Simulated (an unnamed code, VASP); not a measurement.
## ScAl3 in VASP and in the unnamed code

```xyz
4
Lattice="-2.0128 2.0128 4.4232 2.0128 -2.0128 4.4232 2.0128 2.0128 -4.4232" Properties=species:S:1:pos:R:3 pbc="T T T"
Sc    0.0000    0.0000    0.0000
Al    0.0000    2.0128    2.2116
Al    2.0128    0.0000    2.2116
Al    0.0000    0.0000    4.4232
```

Alike in both runs: task single point; functional PBEsol; k mesh 14 × 14 × 14; occupations gaussian, width 0.1 eV; no spin polarisation.

|  | VASP | unnamed code |
| --- | --- | --- |
| version | VASP 6.6.1 | unnamed code |
| potentials or method | VASP PAW PBE potentials, release 64 (Sc_sv, Al) | scalar-relativistic, plane waves, PAW |
| plane-wave cutoff (eV) | 520 | 420 |
| valence electrons in the cell | 20 | 20 |

```csv
,VASP,unnamed code,unnamed code less VASP
gap on the k mesh at the Fermi level (eV),none,none,-
pressure (GPa),-2.3,-2.4,-0.10
"traceless stress, the component that is largest in VASP (GPa)",-0.15,-0.14,+0.006
```

VASP's potentials were made for PBE, not for PBEsol. A gap of «none» marks a metal or a gap that the smearing closes.

Run times:

- unnamed code: 8.2 s of wall time on 1 thread of an Intel Xeon 6975P-C (Granite Rapids), started by `dft run input.yaml --threads 1 --pin off --max-ram 2560MiB --backend cpu --events-out ev --progress --plain --runs-dir out`.

Each time is that of a single run on a shared host, so it is rough. A run may also have computed things that aren't shown. The unnamed code was a development build. These times show the scale of the cost.
